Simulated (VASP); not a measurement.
Here is a VASP 6.6.1 calculation.

File POSCAR:

```
Sr
1.0
   -2.4783257500      2.4783257500      2.4783257500
    2.4783257500     -2.4783257500      2.4783257500
    2.4783257500      2.4783257500     -2.4783257500
Sr
1
Direct
    0.0000000000      0.0000000000      0.0000000000
```

INCAR.step1

```
PREC = Accurate
ENCUT = 520
ISMEAR = -4
SIGMA = 0.1
LREAL = F
LASPH = T
NELM = 80
NBANDS = 11
GGA = PE
ALGO = Normal
EDIFF = 1E-4
LWAVE = T
LCHARG = F
```

INCAR.step2

```
PREC = Accurate
ENCUT = 520
EDIFF = 1E-7
ISMEAR = -4
SIGMA = 0.1
LREAL = F
LASPH = T
NELM = 80
ALGO = Normal
ISIF = 2
LWAVE = F
LCHARG = T
METAGGA = R2SCAN
LMIXTAU = T
LELF = T
LVHAR = T
NBANDS = 11
ISTART = 1
```

KPOINTS

```
Automatic mesh
0
Gamma
  12 12 12
```

Potentials or basis: VASP PAW PBE potentials, release 64 (Sr_sv).

Launch:

```sh
$ cat potpaw_PBE.64/Sr_sv/POTCAR > POTCAR
$ cp INCAR.step1 INCAR
$ mpirun -np 1 vasp_std > vasp.out
$ cp INCAR.step2 INCAR
$ mpirun -np 1 vasp_std > vasp.out
```

Task: What does it give for the pressure?

Result: -0.9 GPa.

Task: Estimate the band gap on the k mesh.

Result: Zero (bands 5 and 6 overlap by 0.36 eV).

Caveat: the PAW data sets were made with another functional, which shifts forces and pressure a little; tetrahedron occupations give inexact forces and stress in metals.

Timing: the r2SCAN single point behind this took 67 s on one MPI rank of Intel Xeon Platinum 8488C (Sapphire Rapids). The host was shared with other jobs.
